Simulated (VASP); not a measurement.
A run of VASP 6.6.1 is set up as follows.

The input INCAR:

```
PREC = Accurate
ENCUT = 400
EDIFF = 1E-6
ISMEAR = 0
SIGMA = 0.05
LREAL = False
LASPH = True
NELM = 200
ALGO = Normal
ISIF = 2
LWAVE = False
LCHARG = False
ISPIN = 2
MAGMOM = 0 0 0 1
LORBIT = 11
LMAXMIX = 4
LDIPOL = True
IDIPOL = 3
DIPOL = 0.5 0.5 0.336
GGA = PE
IVDW = 12
NBANDS = 26
GGA_COMPAT = False
NELMDL = -8
```

Contents of KPOINTS:

```
Automatic mesh
0
Gamma
  9 9 1
```

POSCAR

```
Te2MoH
1.0
    3.5045967039      0.0000000000      0.0000000000
   -1.7522983519      3.0350697756      0.0000000000
    0.0000000000      0.0000000000     20.7332153152
Mo Te H
1 2 1
Direct
    0.0000000000      0.0000000000      0.2805453746
    0.3333333333      0.6666666667      0.3681636060
    0.3333333333      0.6666666667      0.1929271432
    0.5000000000      1.0000000000      0.5032126063
```

Potentials or basis: VASP PAW PBE potentials, release 64 (Mo_sv, Te, H).

The run is started by

```sh
$ cat potpaw_PBE.64/Mo_sv/POTCAR potpaw_PBE.64/Te/POTCAR potpaw_PBE.64/H/POTCAR > POTCAR
$ mpirun -np 1 vasp_std > vasp.out
```

Q: What does it give for the largest force?

A: 0.085 eV/Å.

Q: What does it give for the net moment?

A: 1.00 μB per cell.

Q: Estimate the band gap on the k mesh.

A: 1.14 eV (least direct gap 1.17 eV).

Forces in eV/Å, atoms in the order of the input:
```
Mo   0.000 -0.015  0.025
Te   0.000  0.002  0.074
Te   0.000  0.000 -0.016
H    0.000  0.013 -0.083
```

Caveat: spin-orbit coupling is left out, which moves the levels of the heavy elements.

Cost: the PBE+D3(BJ) single point behind this (4 atoms in its input) took 10 min on one MPI rank of Intel Xeon 8259CL. The host was shared with other jobs, which can slow a run.
